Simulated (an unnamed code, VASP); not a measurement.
## Two plane-wave programs on Ag

```
CELL_PARAMETERS angstrom
0.00000 2.04455 2.04455
2.04455 0.00000 2.04455
2.04455 2.04455 0.00000
ATOMIC_POSITIONS crystal
Ag 0.00000 0.00000 0.00000
```

Alike in both runs: task single point; functional r2SCAN; dispersion D3(BJ); k mesh 7 × 7 × 7; no spin polarisation; Hubbard terms Ag d U = 5.0 eV.

|  | VASP | unnamed code |
| --- | --- | --- |
| version | VASP 6.6.1 | unnamed code |
| potentials or method | VASP PAW PBE potentials, release 64 (Ag_sv_GW) | PAW plane waves |
| plane-wave cutoff (eV) | 690 | 500 |
| occupations | fermi-dirac, width 0.1 eV | fermi-dirac |
| valence electrons in the cell | 19 | 19 |

VASP gave:

| Quantity | Value |
| --- | --- |
| gap on the k mesh at the Fermi level (eV) | none |
| pressure (GPa) | -0.1 |

Question: Estimate the unnamed code's values.

Answer: gap on the k mesh at the Fermi level (eV): none; pressure (GPa): 0.3.

VASP's potentials were made for PBE, not for r2SCAN. The programs project onto different local orbitals, so the same U acts differently, and such runs can settle in different states. A gap of «none» marks a metal or a gap that the smearing closes. The unnamed code's warnings: dispersion damping borrowed, filled band counts differ across k points.

The k mesh is coarse, so the values compare programs but aren't converged.

Time and hardware:

|  | VASP | unnamed code |
| --- | --- | --- |
| wall time | not given | 1.7 s |
| run on | 1 core | 1 thread |
| processor | Intel Xeon Platinum 8375C (Ice Lake) | Intel Xeon 6975P-C (Granite Rapids) |
| launch command | `mpirun -np 1 vasp_std > vasp.out` | `dft run input.yaml --threads 1 --pin off --max-ram 2560MiB --backend cpu --events-out ev --progress --plain --runs-dir out` |

Each time is that of a single run on a host shared with other jobs, which can slow it. A run may also have computed things that aren't shown. The unnamed code was a development build.
